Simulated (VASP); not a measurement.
Write the native input for VASP 6.6.1 that does the following.

```yaml
Task: relaxation of the atoms
Functional: LDA
Potentials_or_basis: VASP PAW LDA potentials, release 64 (Al, O)
Cutoff: 520 eV
k_mesh: 5 × 5 × 5
Occupations: gaussian, width 0.01 eV
Spin: no spin polarisation
Dipole_correction: no
Further_INCAR_settings: ALGO = Normal; EDIFF = 1e-06; IBRION = 2; EDIFFG = -0.002; NSW = 80
```

The structure of Al2O3 lies in POSCAR:

```
Al2O3
1.0
    2.3802500000      1.3742379782      4.3318666667
   -2.3802500000      1.3742379782      4.3318666667
    0.0000000000     -2.7484759565      4.3318666667
Al O
4 6
Direct
    0.3521600000      0.3521600000      0.3521600000
    0.1478400000      0.1478400000      0.1478400000
    0.6478400000      0.6478400000      0.6478400000
    0.8521600000      0.8521600000      0.8521600000
    0.5566800000      0.9433200000      0.2500000000
    0.2500000000      0.5566800000      0.9433200000
    0.9433200000      0.2500000000      0.5566800000
    0.4433200000      0.0566800000      0.7500000000
    0.7500000000      0.4433200000      0.0566800000
    0.0566800000      0.7500000000      0.4433200000
```

These files were run (other wordings do the same):

INCAR

```
PREC     = Accurate       # precision mode
ENCUT    = 520            # plane-wave cutoff, eV
EDIFF    = 1E-6           # SCF threshold, eV
ISMEAR   = 0              # smearing method
SIGMA    = 0.01           # smearing width, eV
LREAL    = F              # projectors in reciprocal space
LASPH    = T              # aspherical terms in the spheres
NELM     = 60             # most SCF steps
ALGO     = Normal         # electronic algorithm
ISIF     = 2              # what is computed and relaxed
LWAVE    = F              # write WAVECAR
LCHARG   = F              # write CHGCAR
GGA      = CA             # functional
IBRION   = 2              # ionic algorithm
NSW      = 80             # ionic steps
EDIFFG   = -0.002         # ionic threshold
```

KPOINTS

```
regular mesh
0
Gamma
  5 5 5
```

Potentials or basis: VASP PAW LDA potentials, release 64 (Al, O).

Run with:

```sh
$ cat potpaw_LDA.64/Al/POTCAR potpaw_LDA.64/O/POTCAR > POTCAR
$ mpirun -np 1 vasp_std > vasp.out
```

It gave:

The energy gained by relaxing is 0.2 meV/atom. The ionic steps are 5. The pressure after relaxing is -4.5 GPa and the band gap on the k mesh is 6.19 eV.

It took 2.1 min on 1 thread of Intel(R) Xeon(R) Platinum 8259CL CPU @ 2.50GHz (Skylake/Cascade Lake), on a shared host, peak memory 0.2 GiB.
